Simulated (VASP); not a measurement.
# MgO in VASP: a series of runs

Runs on MgO. Level: PBEsol. Tasks: relaxation of the atoms, single point.

All numbers are computed with VASP 6.6.1; they aren't measurements. Logs are shortened: lines on timing, memory, paths and dates and some standing lists are left out, and cuts for length are marked.

### 1 The cell of the first run

It takes space group R-3m (No. 166, trigonal). Conventional cell: a = 2.987 Å, b = 2.987 Å, c = 7.263 Å, α = 90.00°, β = 90.00°, γ = 120.00°. Within 2.8 Å of Mg (site symmetry -3m) lie 6 O at 2.11 Å. O (site symmetry -3m) has 6 Mg at 2.11 Å within 2.8 Å.

### 2 Relaxation of the atoms, PBEsol (equal xy, yz and zx engineering shears of -0.5 %)

The input, INCAR:

```
ALGO     = Normal         # electronic algorithm
EDIFF    = 1E-7           # SCF threshold, eV
EDIFFG   = -0.002         # ionic threshold
ENCUT    = 520            # plane-wave cutoff, eV
GGA      = PS             # functional
GGA_COMPAT= False        
IBRION   = 2              # ionic algorithm
ISIF     = 2              # what is computed and relaxed
ISMEAR   = 0              # smearing method
LASPH    = True           # aspherical terms in the spheres
LCHARG   = False          # write CHGCAR
LREAL    = False          # projectors in reciprocal space
LWAVE    = False          # write WAVECAR
NELM     = 120            # most SCF steps
NELMIN   = 4            
NSW      = 50             # ionic steps
PREC     = Accurate       # precision mode
SIGMA    = 0.01           # smearing width, eV
```

The input, KPOINTS:

```
k-points
0
Gamma
  10 10 10
```

The input, POSCAR:

```
MgO
1.0
   -0.0105357006      2.1018722754      2.1018722754
    2.1018722754     -0.0105357006      2.1018722754
    2.1018722754      2.1018722754     -0.0105357006
Mg O
1 1
Direct
    0.0000000000      0.0000000000      0.0000000000
    0.5000000000      0.5000000000      0.5000000000
```

Potentials or basis: VASP PAW PBE potentials, release 64 (Mg, O).

The run is started by

```console
> cat potpaw_PBE.64/Mg/POTCAR potpaw_PBE.64/O/POTCAR > POTCAR
> mpirun -np 1 vasp_std > vasp.out
```

OUTCAR:

```text
EDIFF = 1E-7
   EDIFFG = -0.002
   ENCUT = 520
   GGA = PS
   IBRION = 2
   ISIF = 2
   ISMEAR = 0
   LASPH = True
   LREAL = False
   NELM = 120
   NELMIN = 4
   NSW = 50
   PREC = Accurate

 ion  position               nearest neighbor table
   1  0.000  0.000  0.000-   2 2.11   2 2.11   2 2.11   2 2.11   2 2.11   2 2.11
   2  0.500  0.500  0.500-   1 2.11   1 2.11   1 2.11   1 2.11   1 2.11   1 2.11

  LATTYP: Found a trigonal (rhomboedric) cell.
 ALAT       =     2.9725149495
 COS(alpha) =     0.4949812504

  Lattice vectors:

 A1 = (  -0.0105357006,   2.1018722754,   2.1018722754)
 A2 = (   2.1018722754,  -0.0105357006,   2.1018722754)
 A3 = (   2.1018722754,   2.1018722754,  -0.0105357006)

Analysis of symmetry for initial positions (statically):
=====================================================================
 Subroutine PRICEL returns:
 Original cell was already a primitive cell.

 Routine SETGRP: Setting up the symmetry group for a
 trigonal (rhombohedral) supercell.

 Subroutine GETGRP returns: Found 12 space group operations
 (whereof 12 operations were pure point group operations)
 out of a pool of 12 trial point group operations.

The static configuration has the point symmetry D_3d.

Analysis of symmetry for dynamics (positions and initial velocities):
=====================================================================
 Subroutine PRICEL returns:
 Original cell was already a primitive cell.

 Routine SETGRP: Setting up the symmetry group for a
 trigonal (rhombohedral) supercell.

 Subroutine GETGRP returns: Found 12 space group operations
 (whereof 12 operations were pure point group operations)
 out of a pool of 12 trial point group operations.

The dynamic configuration has the point symmetry D_3d.

 Subroutine INISYM returns: Found 12 space group operations
 (whereof 12 operations are pure point group operations),
 and found     1 'primitive' translations

----------------------------------------------------------------------------------------

                                     Primitive cell

  volume of cell :      18.7112

  direct lattice vectors                    reciprocal lattice vectors
    -0.010535701  2.101872275  2.101872275    -0.236101986  0.237291417  0.237291417
     2.101872275 -0.010535701  2.101872275     0.237291417 -0.236101986  0.237291417
     2.101872275  2.101872275 -0.010535701     0.237291417  0.237291417 -0.236101986

  length of vectors
     2.972514950  2.972514950  2.972514950     0.410315221  0.410315221  0.410315221

  position of ions in fractional coordinates (direct lattice)
     0.000000000  0.000000000  0.000000000
     0.500000000  0.500000000  0.500000000

  ion indices of the primitive-cell ions
   primitive index   ion index
                 1           1
                 2           2

----------------------------------------------------------------------------------------

 KPOINTS: k-points

Automatic generation of k-mesh.
 Grid dimensions read from file:
 generate k-points for:   10   10   10

 Generating k-lattice:

  Cartesian coordinates                     Fractional coordinates (reciprocal lattice)
    -0.023610199  0.023729142  0.023729142     0.100000000  0.000000000  0.000000000
     0.023729142 -0.023610199  0.023729142     0.000000000  0.100000000  0.000000000
     0.023729142  0.023729142 -0.023610199     0.000000000  0.000000000  0.100000000

  Length of vectors
     0.041031522  0.041031522  0.041031522

  Shift w.r.t. Gamma in fractional coordinates (k-lattice)
     0.000000000  0.000000000  0.000000000

 Subroutine IBZKPT returns following result:
 ===========================================

 Found    116 irreducible k-points:

 Following reciprocal coordinates:
            Coordinates               Weight
  0.000000  0.000000  0.000000      1.000000
  0.100000  0.000000  0.000000      6.000000
  0.200000  0.000000  0.000000      6.000000
  0.300000  0.000000  0.000000      6.000000
  0.400000  0.000000  0.000000      6.000000
  0.500000  0.000000  0.000000      3.000000
[... 16 lines left out ...]
  0.300000  0.300000  0.000000      6.000000
  0.400000  0.300000  0.000000     12.000000
 [... further k-points ...]
   k-points           NKPTS =    116   k-points in BZ     NKDIM =    116   number of bands    NBANDS=      8
   number of dos      NEDOS =    301   number of ions     NIONS =      2
   total plane-waves  NPLWV =  13824
   dimension x,y,z NGX =    24 NGY =   24 NGZ =   24
   dimension x,y,z NGXF=    48 NGYF=   48 NGZF=   48
   ions per type =               1   1
   NGX,Y,Z   is equivalent  to a cutoff of  13.42, 13.42, 13.42 a.u.
   NGXF,Y,Z  is equivalent  to a cutoff of  26.85, 26.85, 26.85 a.u.
 SYSTEM =  unknown system
   PREC   = accura    normal or accurate (medium, high low for compatibility)
   ISTART =      0    job   : 0-new  1-cont  2-samecut
   ICHARG =      2    charge: 1-file 2-atom 10-const
   ISPIN  =      1    spin polarized calculation?
   LNONCOLLINEAR =      F non collinear calculations
   LSORBIT =      F    spin-orbit coupling
   LASPH  =      T    aspherical Exc in radial PAW
   ENCUT  =  520.0 eV  38.22 Ry    6.18 a.u.   5.53  5.53  5.53*2*pi/ulx,y,z
   NELM   =    120;   NELMIN=  4; NELMDL= -5     # of ELM steps
   EDIFF  = 0.1E-06   stopping-criterion for ELM
   LREAL  =      F    real-space projection
   EDIFFG = -.2E-02   stopping-criterion for IOM
   NSW    =     50    number of steps for IOM
   IBRION =      2    ionic relax: 0-MD 1-quasi-New 2-CG
   NFREE  =      1    steps in history (QN), initial steepest desc. (CG)
   ISIF   =      2    stress and relaxation
   ISYM   =      2    0-nonsym 1-usesym 2-fastsym
   POTIM  = 0.5000    time-step for ionic-motion
   TEBEG  =    0.0;   TEEND  =   0.0 temperature during run
   PSTRESS=    0.0 pullay stress
   NELECT =       8.0000    total number of electrons
   NUPDOWN=      -1.0000    fix difference up-down
   EMIN   =  10.00;   EMAX   =-10.00  energy-range for DOS
   EFERMI =   0.00;   METHOD = LEGACY
   ISMEAR =     0;   SIGMA  =   0.01  broadening in eV -4-tet -1-fermi 0-gaus
   EFERMI_NEDOS =   21; number of points for ismear=-14 and -15
   IALGO  =     38    algorithm
   IMIX   =      4    mixing-type and parameters
     AMIX     =   0.40;   BMIX     =  1.00
     AMIX_MAG =   1.60;   BMIX_MAG =  1.00
  volume/ion in A,a.u.               =       9.36        63.13
  Fermi-wavevector in a.u.,A,eV,Ry     =   1.233306  2.330610 20.695051  1.521043
  Thomas-Fermi vector in A             =   2.368041
   LORBIT       =      0    0 simple, 1 ext, 2 COOP (PROOUT), +10 PAW based schemes
   GGA     = PS    functional components
   LHFCALC =     F    Hartree Fock is set to
   AEXX    =    0.0000 exact exchange contribution
   IVDW    =     0    specifies the selected vdW correction
   LEPSILON=     F    determine dielectric tensor
   LRPA    =     F    only Hartree local field effects (RPA)
 conjugate gradient relaxation of ions
 non-spin polarized calculation
 Gauss-broadening in eV      SIGMA  =   0.01
  energy-cutoff  :      520.00
  volume of cell :       18.71
 maximum number of plane-waves:       531
 NGX is ok and might be reduce to    24

 number of electron       8.0000005 magnetization

 Free energy of the ion-electron system (eV)
  ---------------------------------------------------
  ext. energy  EPLUGINS =         0.00000000
  ---------------------------------------------------
  free energy    TOTEN  =       -12.51181688 eV

  energy without entropy =      -12.51181688  energy(sigma->0) =      -12.51181688

 E-fermi :   3.1978     XC(G=0): -11.3029

 val. band max:        3.0932380886   @ k =   0.0000   0.0000   0.0000
 cond. band min:       7.6740845150   @ k =   0.0000   0.0000   0.0000
 fundamental gap:      4.5808464264
 Fermi energy:         3.1978244877

 k-point     1 :       0.0000    0.0000    0.0000
  band No.  band energies     occupation
      1     -14.1421      2.00000
      2       3.0370      2.00000
      3       3.0370      2.00000
      4       3.0932      2.00000
      5       7.6741      0.00000
      6      18.6057      0.00000
      7      18.6057      0.00000
      8      18.8276      0.00000

 k-point     2 :       0.1000    0.0000    0.0000
  band No.  band energies     occupation
      1     -14.0351      2.00000
      2       2.3801      2.00000
      3       2.9696      2.00000
      4       3.0188      2.00000
      5       8.3084      0.00000
      6      17.3854      0.00000
      7      18.8493      0.00000
      8      19.0420      0.00000

 k-point     3 :       0.2000    0.0000    0.0000
  band No.  band energies     occupation
      1     -13.7405      2.00000
      2       1.0443      2.00000
      3       2.7988      2.00000
      4       2.8451      2.00000
      5       9.5033      0.00000
      6      15.8911      0.00000
      7      19.3545      0.00000
      8      19.5167      0.00000

 k-point     4 :       0.3000    0.0000    0.0000
  band No.  band energies     occupation
      1     -13.3423      2.00000
      2      -0.2900      2.00000
      3       2.5981      2.00000
      4       2.6412      2.00000
      5      10.4240      0.00000
      6      15.2287      0.00000
      7      19.5096      0.00000
      8      19.6266      0.00000

 k-point     5 :       0.4000    0.0000    0.0000
  band No.  band energies     occupation
      1     -12.9846      2.00000
      2      -1.2656      2.00000
      3       2.4431      2.00000
      4       2.4839      2.00000
      5      10.7630      0.00000
      6      15.3396      0.00000
      7      19.3123      0.00000
      8      19.4145      0.00000
[... 177 lines left out ...]
 k-point    22 :      -0.2000    0.2000    0.0000
  band No.  band energies     occupation
      1     -13.2252      2.00000
      2      -0.0827      2.00000
      3       1.6896      2.00000
      4       2.6262      2.00000
      5      11.3922      0.00000
      6      14.7837      0.00000
      7      18.0421      0.00000
      8      20.7629      0.00000

 k-point    23 :       0.3000    0.3000    0.0000
  band No.  band energies     occupation
      1     -13.1322      2.00000
      2      -0.1365      2.00000
      3       2.0796      2.00000
      4       2.1343      2.00000
      5      11.8049      0.00000
      6      13.2898      0.00000
      7      17.3460      0.00000
      8      20.7775      0.00000

 k-point    24 :       0.4000    0.3000    0.0000
  band No.  band energies     occupation
      1     -12.8797      2.00000
      2      -0.5686      2.00000
      3       1.7112      2.00000
      4       1.9865      2.00000
      5      12.5379      0.00000
      6      13.0213      0.00000
      7      16.5197      0.00000
      8      21.1342      0.00000

 [... further k-points ...]
[... 5 lines left out ...]
  --------------------------------------------------------------------------------------
  -------------------------------------------------------------------------------------
  Total       -0.0601933     -0.0601933     -0.0601933      0.0841481      0.0841481      0.0841481
  in kB       -5.1541415     -5.1541415     -5.1541415      7.2053086      7.2053086      7.2053086
  external PRESSURE =      -5.1541415 kB  Pullay stress =       0.0000000 kB

 VOLUME and BASIS-vectors are now :
 -----------------------------------------------------------------------------
  energy-cutoff  :      520.00
  volume of cell :       18.71
      direct lattice vectors                 reciprocal lattice vectors
    -0.010535701  2.101872275  2.101872275    -0.236101986  0.237291417  0.237291417
     2.101872275 -0.010535701  2.101872275     0.237291417 -0.236101986  0.237291417
     2.101872275  2.101872275 -0.010535701     0.237291417  0.237291417 -0.236101986

 POSITION                                       TOTAL-FORCE (eV/Angst)
 -----------------------------------------------------------------------------------
      0.00000      0.00000      0.00000         0.000000     -0.000000     -0.000000
      2.09660      2.09660      2.09660        -0.000000      0.000000      0.000000
 -----------------------------------------------------------------------------------
    total drift:                               -0.000000     -0.000000      0.000000

  FREE ENERGIE OF THE ION-ELECTRON SYSTEM (eV)
  ---------------------------------------------------
  free  energy   TOTEN  =       -12.5118168767 eV

  energy  without entropy=      -12.5118168767  energy(sigma->0) =      -12.51181688

 reached required accuracy - stopping structural energy minimisation
```

Run time: 13 s. Hardware: 1 thread of Intel Xeon (Emerald Rapids), shared host; peak memory 0.15 GiB.

Results:

| Property | Result |
| --- | --- |
| Free energy | -12.5118 eV |
| Pressure after relaxing | -0.5 GPa |
| Band gap on the k mesh | 4.58 eV |

Final structure:
```yaml
crystal:
  lattice:
    - [-0.01054, 2.10187, 2.10187]
    - [2.10187, -0.01054, 2.10187]
    - [2.10187, 2.10187, -0.01054]
  atoms:
    - { symbol: Mg, position: [0.00000, 0.00000, 0.00000] }
    - { symbol: O, position: [0.50000, 0.50000, 0.50000] }
```

Levels at points of the mesh, in eV from the valence-band top:
```tsv
k point	band 1	band 2	band 3	band 4	band 5	band 6	band 7	band 8
(0.00, 0.00, 0.00)	-17.24	-0.06	-0.06	0.00	4.58	15.51	15.51	15.73
(0.50, 0.00, 0.00)	-15.93	-4.72	-0.71	-0.67	7.71	12.42	16.11	16.21
(0.50, 0.50, 0.00)	-15.66	-4.18	-1.43	-1.37	8.88	9.83	12.92	18.73
(0.50, 0.50, 0.50)	-15.91	-4.68	-0.73	-0.73	7.65	12.53	16.02	16.02
```

Caveat: the cell differs from its parent crystal (equal xy, yz and zx engineering shears of -0.5 %); the PAW data sets were made with another functional, which shifts forces and pressure a little.

### 3 Relaxation of the atoms, PBEsol (equal xy, yz and zx engineering shears of +0.5 %)

The input, INCAR:

```
SYSTEM = MgO
PREC = Accurate
ENCUT = 520
EDIFF = 1E-7
ISMEAR = 0
SIGMA = 0.01
LREAL = .False.
LASPH = .True.
NELM = 120
ALGO = Normal
ISIF = 2
LWAVE = .False.
LCHARG = .False.
GGA = PS
IBRION = 2
NSW = 50
EDIFFG = -0.002
GGA_COMPAT = .False.
NELMIN = 4
```

The input, KPOINTS:

```
Automatic mesh
0
Gamma
  10 10 10
  0 0 0
```

The input, POSCAR:

```
MgO
1.0
    0.0105357006      2.1124079760      2.1124079760
    2.1124079760      0.0105357006      2.1124079760
    2.1124079760      2.1124079760      0.0105357006
Mg O
1 1
Direct
    0.0000000000      0.0000000000      0.0000000000
    0.5000000000      0.5000000000      0.5000000000
```

Potentials or basis: VASP PAW PBE potentials, release 64 (Mg, O).

The run is started by

```console
> cat potpaw_PBE.64/Mg/POTCAR potpaw_PBE.64/O/POTCAR > POTCAR
> mpirun -np 1 vasp_std > vasp.out
```

It took 16 s on 1 thread of Intel Xeon 8481C, shared host; peak memory 0.15 GiB.

Results (log left out):

```
Free energy             : -12.5118 eV
Pressure after relaxing : -0.5 GPa
Band gap on the k mesh  : 4.60 eV
```

Stress tensor (GPa, compression positive):
```
-0.52 -0.73 -0.73
-0.73 -0.52 -0.73
-0.73 -0.73 -0.52
```

Final structure:
```
Mg O
1.0
     0.01054    2.11241    2.11241
     2.11241    0.01054    2.11241
     2.11241    2.11241    0.01054
Mg O
1 1
Cartesian
  0.0000 0.0000 0.0000
  2.1177 2.1177 2.1177
```

Levels at points of the mesh, in eV from the valence-band top:
| k point | band 1 | band 2 | band 3 | band 4 | band 5 | band 6 | band 7 | band 8 |
| --- | --- | --- | --- | --- | --- | --- | --- | --- |
| (0.00, 0.00, 0.00) | -17.22 | -0.06 | 0.00 | 0.00 | 4.60 | 15.46 | 15.68 | 15.68 |
| (0.50, 0.00, 0.00) | -15.90 | -4.68 | -0.71 | -0.67 | 7.70 | 12.49 | 16.06 | 16.16 |
| (0.50, 0.50, 0.00) | -15.64 | -4.16 | -1.41 | -1.35 | 8.90 | 9.84 | 12.94 | 18.75 |
| (0.50, 0.50, 0.50) | -15.93 | -4.72 | -0.65 | -0.65 | 7.77 | 12.39 | 16.25 | 16.25 |

Caveat: the cell differs from its parent crystal (equal xy, yz and zx engineering shears of +0.5 %); the PAW data sets were made with another functional, which shifts forces and pressure a little.

### 4 Single point, PBEsol

This run uses another cell than the first one, of 9.50 Å³/atom.

The input, INCAR:

```
SYSTEM = MgO
PREC = Accurate
ENCUT = 600
EDIFF = 1E-6
ISMEAR = 0
SIGMA = 0.01
LREAL = .False.
LASPH = .True.
NELM = 120
ALGO = Normal
ISIF = 2
LWAVE = .False.
LCHARG = .True.
GGA = PS
LELF = .True.
LVHAR = .True.
NBANDS = 11
GGA_COMPAT = .False.
```

The input, KPOINTS:

```
regular mesh
0
Gamma
  10 10 10
  0 0 0
```

The input, POSCAR:

```
MgO
1.0
    0.0000000000      2.1176758263      2.1176758263
    2.1176758263      0.0000000000      2.1176758263
    2.1176758263      2.1176758263      0.0000000000
Mg O
1 1
Direct
    0.0000000000      0.0000000000      0.0000000000
    0.5000000000      0.5000000000      0.5000000000
```

The run is started by

```console
> cat potpaw_PBE.64/Mg/POTCAR potpaw_PBE.64/O/POTCAR > POTCAR
> mpirun -np 1 vasp_std > vasp.out
```

Wall time 19 s (1 thread of Intel Xeon 8481C, shared host); peak memory 0.14 GiB.

It converged, with:

* Free energy: -12.5127 eV
* Pressure: -3.0 GPa
* Band gap on the k mesh: 4.48 eV

Levels at points of the mesh, in eV from the valence-band top:
```
           k point  band 2  band 3  band 4  band 5  band 6  band 7
(0.00, 0.00, 0.00)    0.00    0.00    0.00    4.48   15.54   15.54
(0.50, 0.00, 0.00)   -4.61   -0.64   -0.64    7.64   12.32   16.01
(0.50, 0.50, 0.00)   -4.08   -1.34   -1.34    8.90    9.70   12.80
```

Caveat: the cell stands under tension; the PAW data sets were made with another functional, which shifts forces and pressure a little. Expect the measured gap to be larger: semilocal functionals such as PBEsol lack the derivative discontinuity.

### 5 The runs side by side

```csv
task,cell,cutoff (eV),gap on the mesh (eV),pressure (GPa)
relaxation of the atoms,"atoms relaxed from a = 2.973 Å, angles 60.3°, 2 atoms",520,4.58,-0.5
relaxation of the atoms,"atoms relaxed from a = 2.987 Å, angles 59.7°, 2 atoms",520,4.60,-0.5
single point,"a = 2.995 Å, angles 60.0°, 2 atoms",600,4.48,-3.0
```

Alike in all rows: level PBEsol; potentials or basis VASP PAW PBE potentials, release 64 (Mg, O); no spin polarisation; k mesh 10 × 10 × 10; smearing gaussian 0.01 eV.

Caveats: the PAW data sets were made with another functional, which shifts forces and pressure a little; the cell stands under tension (at least some runs).

Total energies depend on the potentials used, so only differences within one code and one set of settings carry meaning.
